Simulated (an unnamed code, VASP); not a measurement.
## One calculation of Al2Ga3As5, two programs

Contents of INCAR:

```
SYSTEM = Al2Ga3As5
PREC = Accurate ; ENCUT = 500
EDIFF = 1E-7 ; ISMEAR = 0
SIGMA = 0.1 ; LREAL = .FALSE.
LASPH = .TRUE. ; NELM = 120
ALGO = Normal ; ISIF = 3
LWAVE = .FALSE. ; LCHARG = .FALSE.
GGA = PE ; IBRION = 2
NSW = 80 ; EDIFFG = -0.025
GGA_COMPAT = .FALSE. ; NELMIN = 4
```

The input KPOINTS:

```
Automatic mesh
0
G
  4 4 4
  0 0 0
```

POSCAR

```
Al2Ga3As5
1.0
   -0.0115755981     -4.0411102599      0.0539723386
    4.0632236499      0.0115755981      0.0425772925
   -1.8752557586      1.8239021769     14.2822692832
Al Ga As
2 3 5
Direct
    0.2162315968      0.1993541776      0.4014224399
    0.7823263821      0.7853174963      0.5982798168
   -0.0125114766      0.0029423254      0.0003478096
    0.6015938392      0.5821200629      0.2031715861
    0.3837783679      0.3976114082      0.7979717411
    0.5520320044      0.0538437289      0.0978962818
    0.1705304394      0.6652303050      0.3028704950
    0.7477812433      0.2406545903      0.4994992845
    0.3414718010      0.8610417748      0.6952287861
    0.9667658028      0.4618841307      0.9033117591
```

Input for the unnamed code:

```yaml
crystal:
  lattice:
    - [-0.0115755981, -4.0411102599, 0.0539723386]
    - [4.0632236499, 0.0115755981, 0.0425772925]
    - [-1.8752557586, 1.8239021769, 14.2822692832]
  atoms:
    - { symbol: Al, position: [0.2162315968, 0.1993541776, 0.4014224399] }
    - { symbol: Al, position: [0.7823263821, 0.7853174963, 0.5982798168] }
    - { symbol: Ga, position: [-0.0125114766, 0.0029423254, 0.0003478096] }
    - { symbol: Ga, position: [0.6015938392, 0.5821200629, 0.2031715861] }
    - { symbol: Ga, position: [0.3837783679, 0.3976114082, 0.7979717411] }
    - { symbol: As, position: [0.5520320044, 0.0538437289, 0.0978962818] }
    - { symbol: As, position: [0.1705304394, 0.665230305, 0.302870495] }
    - { symbol: As, position: [0.7477812433, 0.2406545903, 0.4994992845] }
    - { symbol: As, position: [0.341471801, 0.8610417748, 0.6952287861] }
    - { symbol: As, position: [0.9667658028, 0.4618841307, 0.9033117591] }
basis:
  ecutwfc: 420
kpoints:
  mp_grid: { grid: [4, 4, 4] }
hamiltonian:
  xc: pbe
scf:
  occupations: { method: gaussian, width: 0.1 }
  lower_state_search: "off"
output:
  forces: true
  stress: true
  eigenvalues: true
relax:
  adjacent_minimum: "off"
  f_tol: 0.025
  max_steps: 60
  cell: { stress_tol: 0.25 }
```

Alike in both runs: task relaxation of cell and atoms; functional PBE; k mesh 4 × 4 × 4; occupations gaussian, width 0.1 eV; no spin polarisation.

|  | VASP | unnamed code |
| --- | --- | --- |
| version | VASP 6.6.1 | unnamed code |
| potentials or method | VASP PAW PBE potentials, release 64 (Al, Ga_d, As) | scalar-relativistic, plane waves, PAW |
| plane-wave cutoff (eV) | 500 | 420 |
| valence electrons in the cell | 70 | 120 |

The unnamed code gave:

- gap on the k mesh at the Fermi level, each at its own relaxed structure (eV): 0.69
- relaxed volume (Å³/atom): 23.63
- relaxed length of the cell vector where the two differ most in proportion (Å): 14.460

Task: What did VASP give for the same quantities?

Result: gap on the k mesh at the Fermi level, each at its own relaxed structure (eV): 0.67; relaxed volume (Å³/atom): 23.70; relaxed length of the cell vector where the two differ most in proportion (Å): 14.482.

VASP's potentials hold 70 valence electrons a cell and the unnamed code's 120, so a difference there can come from the potentials and not from the codes.

Run times:

- unnamed code: 145 s of wall time on 4 threads of an AMD EPYC (Zen 3), started by `dft run input.yaml --threads 4 --pin off --max-ram 8192MiB --backend cpu --events-out ev --progress --plain --runs-dir out`.

Each run was timed once on a host shared with other jobs, which can slow it. The unnamed code's time covers its whole relaxation, of 4 steps. The unnamed code was a development build.
